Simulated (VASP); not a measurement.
# HfC (Fm-3m) in VASP: a series of runs, part 2 of 2

VASP 6.6.1.

## 3. Single point, BLYP (12.46 Å³/atom)

Contents of INCAR:

```
SYSTEM = HfC
PREC = Accurate ; ENCUT = 600
EDIFF = 1E-6 ; ISMEAR = 0
SIGMA = 0.05 ; LREAL = .False.
LASPH = .True. ; NELM = 120
ALGO = Normal ; ISIF = 2
LWAVE = .False. ; LCHARG = .True.
GGA = B5 ; ALDAX = 1.0
AGGAX = 1.0 ; AGGAC = 1.0
ALDAC = 0.0 ; LELF = .True.
LVHAR = .True. ; NBANDS = 14
GGA_COMPAT = .False.
```

Contents of KPOINTS:

```
regular mesh
0
Gamma
  8 8 8
  0 0 0
```

Contents of POSCAR:

```
HfC
1.0
    0.0000000000      2.3182017693      2.3182017693
    2.3182017693      0.0000000000      2.3182017693
    2.3182017693      2.3182017693      0.0000000000
Hf C
1 1
Direct
    0.5000000000      0.5000000000      0.5000000000
    0.0000000000      0.0000000000      0.0000000000
```

Potentials or basis: VASP PAW PBE potentials, release 64 (Hf_pv, C).

The run is started by

```bash
cat potpaw_PBE.64/Hf_pv/POTCAR potpaw_PBE.64/C/POTCAR > POTCAR
mpirun -np 1 vasp_std > vasp.out
```

Run time: 38 s. Hardware: 1 thread of Intel Xeon 8481C, shared host; peak memory 0.16 GiB.

Results (log left out):

- Free energy: -19.1067 eV
- Pressure: 9.8 GPa
- Band gap on the k mesh: zero (bands 7 and 8 overlap by 1.39 eV)

Levels at points of the mesh, in eV from the Fermi level:
| k point | band 4 | band 5 | band 6 | band 7 | band 8 | band 9 | band 10 | band 11 |
| --- | --- | --- | --- | --- | --- | --- | --- | --- |
| (0.00, 0.00, 0.00) | -12.17 | 1.03 | 1.03 | 1.03 | 1.44 | 1.44 | 1.44 | 3.41 |
| (0.50, 0.00, 0.00) | -8.45 | -5.97 | -2.97 | -2.97 | 5.29 | 5.29 | 5.81 | 7.04 |
| (0.50, 0.50, 0.00) | -10.37 | -2.36 | -1.62 | -0.01 | -0.01 | 5.30 | 6.68 | 6.68 |

Caveat: the cell stands under pressure; the PAW data sets were made with another functional, which shifts forces and pressure a little; spin-orbit coupling is left out, which moves the levels of the heavy elements.

## 4. Single point, BLYP (13.20 Å³/atom)

This run uses another cell than the first one, of 13.20 Å³/atom.

Contents of INCAR:

```
PREC = Accurate
ENCUT = 600
EDIFF = 1E-6
ISMEAR = 0
SIGMA = 0.05
LREAL = False
LASPH = True
NELM = 120
ALGO = Normal
ISIF = 2
LWAVE = False
LCHARG = True
GGA = B5
ALDAX = 1.0
AGGAX = 1.0
AGGAC = 1.0
ALDAC = 0.0
LELF = True
LVHAR = True
NBANDS = 14
GGA_COMPAT = False
```

Contents of KPOINTS:

```
Automatic mesh
0
Gamma
  8 8 8
```

Contents of POSCAR:

```
HfC
1.0
    0.0000000000      2.3632354339      2.3632354339
    2.3632354339      0.0000000000      2.3632354339
    2.3632354339      2.3632354339      0.0000000000
Hf C
1 1
Direct
    0.5000000000      0.5000000000      0.5000000000
    0.0000000000      0.0000000000      0.0000000000
```

Potentials or basis: VASP PAW PBE potentials, release 64 (Hf_pv, C).

The run is started by

```bash
cat potpaw_PBE.64/Hf_pv/POTCAR potpaw_PBE.64/C/POTCAR > POTCAR
mpirun -np 1 vasp_std > vasp.out
```

OUTCAR:

```text
PREC = Accurate
   ENCUT = 600
   EDIFF = 1E-6
   ISMEAR = 0
   LREAL = False
   LASPH = True
   NELM = 120
   ISIF = 2
   GGA = B5

 ion  position               nearest neighbor table
   1  0.500  0.500  0.500-   2 2.36   2 2.36   2 2.36   2 2.36   2 2.36   2 2.36
   2  0.000  0.000  0.000-   1 2.36   1 2.36   1 2.36   1 2.36   1 2.36   1 2.36

  LATTYP: Found a face centered cubic cell.
 ALAT       =     4.7264708678

  Lattice vectors:

 A1 = (   0.0000000000,   2.3632354339,   2.3632354339)
 A2 = (   2.3632354339,   0.0000000000,   2.3632354339)
 A3 = (   2.3632354339,   2.3632354339,   0.0000000000)

Analysis of symmetry for initial positions (statically):
=====================================================================
 Subroutine PRICEL returns:
 Original cell was already a primitive cell.

 Routine SETGRP: Setting up the symmetry group for a
 face centered cubic supercell.

 Subroutine GETGRP returns: Found 48 space group operations
 (whereof 48 operations were pure point group operations)
 out of a pool of 48 trial point group operations.

The static configuration has the point symmetry O_h .

Analysis of symmetry for dynamics (positions and initial velocities):
[... 177 lines left out ...]
     10       7.4366      0.00000
     11       9.2530      0.00000
     12       9.2530      0.00000
     13      12.5381      0.00000
     14      17.4605      0.00000
[... 377 lines left out ...]
      1     -24.2063      2.00000
      2     -23.9357      2.00000
      3     -23.8399      2.00000
      4      -2.9805      2.00000
      5       1.3995      2.00000
      6       3.4764      2.00000
      7       3.7158      2.00000
      8       9.7799      0.00000
      9      10.0590      0.00000
     10      11.6474      0.00000
     11      14.4497      0.00000
     12      14.9925      0.00000
     13      16.6820      0.00000
     14      18.5015      0.00000

 [... further k-points ...]

------------------------ aborting loop because EDIFF is reached ----------------------------------------

  FORCE on cell =-STRESS in cart. coord.  units (eV):
  Direction    XX          YY          ZZ          XY          YZ          ZX
  --------------------------------------------------------------------------------------
  -------------------------------------------------------------------------------------
  Total       -0.6196204     -0.6196204     -0.6196204      0.0000000      0.0000000      0.0000000
  in kB      -37.6084405    -37.6084405    -37.6084405      0.0000000      0.0000000      0.0000000
  external PRESSURE =     -37.6084405 kB  Pullay stress =       0.0000000 kB

 VOLUME and BASIS-vectors are now :
 -----------------------------------------------------------------------------
  energy-cutoff  :      600.00
  volume of cell :       26.40
      direct lattice vectors                 reciprocal lattice vectors
     0.000000000  2.363235434  2.363235434    -0.211574350  0.211574350  0.211574350
     2.363235434  0.000000000  2.363235434     0.211574350 -0.211574350  0.211574350
     2.363235434  2.363235434  0.000000000     0.211574350  0.211574350 -0.211574350

 POSITION                                       TOTAL-FORCE (eV/Angst)
 -----------------------------------------------------------------------------------
      2.36324      2.36324      2.36324         0.000000     -0.000000     -0.000000
      0.00000      0.00000      0.00000         0.000000      0.000000      0.000000
 -----------------------------------------------------------------------------------
    total drift:                                0.000000      0.000000      0.000000

  FREE ENERGIE OF THE ION-ELECTRON SYSTEM (eV)
  ---------------------------------------------------
  free  energy   TOTEN  =       -19.1326464433 eV

  energy  without entropy=      -19.1323328735  energy(sigma->0) =      -19.13248966
```

It took 29 s on 1 thread of Intel Xeon 8481C, shared host; peak memory 0.16 GiB.

Results:

| Property | Result |
| --- | --- |
| Free energy | -19.1326 eV |
| Pressure | -3.8 GPa |
| Band gap on the k mesh | zero (bands 7 and 8 overlap by 1.28 eV) |

Levels at points of the mesh, in eV from the Fermi level:
```csv
k point,band 3,band 4,band 5,band 6,band 7,band 8,band 9,band 10,band 11,band 12
"(0.00, 0.00, 0.00)",-29.75,-11.87,1.01,1.01,1.01,1.42,1.42,1.42,3.24,3.24
"(0.50, 0.00, 0.00)",-29.81,-8.48,-5.70,-2.77,-2.77,4.96,4.96,5.45,6.76,10.66
"(0.50, 0.50, 0.00)",-29.94,-10.10,-2.39,-1.43,-0.05,-0.05,4.97,6.23,6.23,8.01
```

Caveat: the cell stands under tension; the PAW data sets were made with another functional, which shifts forces and pressure a little; spin-orbit coupling is left out, which moves the levels of the heavy elements.

## 5. Summary

```csv
level,cell,gap on the mesh (eV),pressure (GPa)
PBEsol+D3(BJ),"a = 3.278 Å, angles 60.0°, 2 atoms",none,-9.8
BLYP,"a = 3.278 Å, angles 60.0°, 2 atoms",none,9.8
BLYP,"a = 3.342 Å, angles 60.0°, 2 atoms",none,-3.8
```

Alike in all rows: task single point; potentials or basis VASP PAW PBE potentials, release 64 (Hf_pv, C); no spin polarisation; k mesh 8 × 8 × 8; cutoff (eV) 600; smearing gaussian 0.05 eV.

Caveats: the PAW data sets were made with another functional, which shifts forces and pressure a little; spin-orbit coupling is left out, which moves the levels of the heavy elements; the cell stands under tension (at least some runs); the cell stands under pressure (at least some runs).

Absolute energies hang on the potentials; compare differences alone.
